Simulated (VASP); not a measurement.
## ZrF: relaxation of cell and atoms with PBE

ZrF:

```
CELL_PARAMETERS angstrom
3.23183 0.00000 0.00000
0.00000 3.23183 0.00000
0.00000 0.00000 3.23183
ATOMIC_POSITIONS crystal
Zr 0.50000 0.50000 0.50000
F 0.00000 0.00000 0.00000
```

The cell was generated, and may not be a known phase.

```yaml
Program: VASP 6.6.1
Task: relaxation of cell and atoms
Functional: PBE
Potentials_or_basis: VASP PAW PBE potentials, release 64 (Zr_sv, F)
Cutoff: 600 eV
k_mesh: 6 × 6 × 6
Occupations: gaussian, width 0.1 eV
Spin: no spin polarisation
Dipole_correction: no
Further_INCAR_settings: ALGO = Normal; EDIFF = 1e-06; IBRION = 2; EDIFFG = -0.04; NSW = 90; ISIF = 3
```

```
Relaxed volume                        : 15.08 Å³/atom
Relaxed cell                          : a = 3.112 Å, b = 3.112 Å, c = 3.112 Å, α = 90.00°, β = 90.00°, γ = 90.00°
Space group after relaxing (to 0.1 Å) : Pm-3m (No. 221)
Energy gained by relaxing             : 49.7 meV/atom
Ionic steps                           : 3
Pressure after relaxing               : 0.1 GPa
Band gap on the k mesh                : zero (an odd number of electrons rules out a gap without spin polarisation)
```

Step by step:
```csv
step,energy change (eV),largest force (eV/Å),pressure (GPa),volume (Å³)
1,0.0000,0.0000,-7.87,33.76
2,-0.0985,0.0000,0.94,29.86
3,-0.0994,0.0000,0.07,30.15
```

Final structure:
```cif
data_structure
_symmetry_space_group_name_H-M 'P 1'
_symmetry_Int_Tables_number 1
_cell_length_a 3.1125
_cell_length_b 3.1125
_cell_length_c 3.1125
_cell_angle_alpha 90.000
_cell_angle_beta 90.000
_cell_angle_gamma 90.000
_cell_volume 30.15
loop_
_atom_site_label
_atom_site_type_symbol
_atom_site_fract_x
_atom_site_fract_y
_atom_site_fract_z
_atom_site_occupancy
Zr1 Zr 0.50000 0.50000 0.50000 1
F1 F 0.00000 0.00000 0.00000 1
```

Levels at points of the mesh, in eV from the Fermi level:
```tsv
k point	band 8	band 9	band 10	band 11	band 12	band 13
(0.00, 0.00, 0.00)	-7.08	-2.58	-2.20	-2.20	3.64	3.64
(0.50, 0.00, 0.00)	-7.27	-1.42	0.24	2.46	2.46	3.00
(0.50, 0.50, 0.00)	-6.94	-1.35	-1.14	1.70	1.70	5.26
(0.50, 0.50, 0.50)	-8.59	1.15	1.15	1.15	5.42	5.42
```

It took 15 s on 1 thread of Intel Xeon 8481C, with other jobs on the host, peak memory 0.16 GiB.

Caveat: an odd number of electrons without spin polarisation forces a metal; a magnetic or distorted state may lie lower.
